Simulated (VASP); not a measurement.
FeBrF, 3 atoms in the cell. The cell holds a slab with vacuum, 3 atoms: a = 3.295 Å, b = 3.295 Å, c = 29.260 Å, α = 90.00°, β = 90.00°, γ = 120.00°. 

```yaml
Program: VASP 6.6.1
Task: relaxation of cell and atoms
Functional: LDA
Potentials_or_basis: VASP PAW LDA potentials, release 64 (Fe, F, Br)
Cutoff: 800 eV
k_mesh: 12 × 12 × 1
Occupations: fermi-dirac, width 0.02 eV
Spin: no spin polarisation
Dipole_correction: yes
Second_try: crashed
Further_INCAR_settings: ALGO = Normal; EDIFF = 1e-07; AMIX = 0.1; BMIX = 0.0001; NELMDL = -8; IBRION = 2; EDIFFG = -0.005; NSW = 80; ISIF = 3
```

Potentials or basis: VASP PAW LDA potentials, release 64 (Fe, F, Br).

Command:

```bash
$ cat potpaw_LDA.64/Fe/POTCAR potpaw_LDA.64/F/POTCAR potpaw_LDA.64/Br/POTCAR > POTCAR
$ mpirun -np 4 vasp_std > vasp.out
```

Hardware: 4 MPI ranks on Intel(R) Xeon(R) Platinum 8259CL CPU @ 2.50GHz (Skylake/Cascade Lake) (shared host).

**Question.** How long does it take, and how much memory?

**Answer.** Run time: 11 min on 4 MPI ranks on Intel(R) Xeon(R) Platinum 8259CL CPU @ 2.50GHz (Skylake/Cascade Lake) (shared host), peak memory 0.59 GiB a rank. Counts: scf iterations 104, k points 19, ion steps 8.
